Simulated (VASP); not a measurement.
Here is a VASP 6.6.1 calculation.

Contents of INCAR:

```
SYSTEM = N
PREC     = Accurate       ! precision mode
ENCUT    = 520            ! plane-wave cutoff, eV
EDIFF    = 1E-7           ! SCF threshold, eV
ISMEAR   = 0              ! smearing method
SIGMA    = 0.01           ! smearing width, eV
LREAL    = .False.        ! projectors in reciprocal space
LASPH    = .True.         ! aspherical terms in the spheres
NELM     = 120            ! most SCF steps
ALGO     = Normal         ! electronic algorithm
ISIF     = 2              ! what is computed and relaxed
LWAVE    = .False.        ! write WAVECAR
LCHARG   = .False.        ! write CHGCAR
IBRION   = 2              ! ionic algorithm
NSW      = 60             ! ionic steps
EDIFFG   = -0.01          ! ionic threshold
GGA_COMPAT= .False.      
NELMIN   = 4            
NELMDL   = -8
```

File KPOINTS:

```
Automatic mesh
0
Gamma
  1 1 1
  0 0 0
```

Contents of POSCAR:

```
N
1.0
   12.0000000000      0.0000000000      0.0000000000
    0.0000000000     12.2000000000      0.0000000000
    0.0000000000      0.0000000000     12.4000000000
N
2
Direct
    0.5000000000      0.5000000000      0.4557258065
    0.5000000000      0.5000000000      0.5442741935
```

Potentials or basis: VASP PAW LDA potentials, release 64 (N).

Command:

```sh
$ cat potpaw_LDA.64/N/POTCAR > POTCAR
$ mpirun -np 1 vasp_gam > vasp.out
```

**Question.** Estimate the gap between the frontier levels.

**Answer.** 8.09 eV.

**Question.** Estimate the energy gained by relaxing.

**Answer.** 0.9 meV/atom.

The path:
```
step  energy change (eV)  largest force (eV/Å)  pressure (GPa)
   1              0.0000                0.7644            0.02
   2              0.3033                8.1137           -0.28
   3             -0.0019                0.0123            0.00
   4             -0.0019                0.0030            0.00
```

Caveat: the standard files for N, O and F lose accuracy on very short bonds.

The LDA relaxation behind this (2 atoms in its input) took 4.2 min (wall time) on one MPI rank of Intel Xeon 8259CL. The host was shared, so the time is rough.
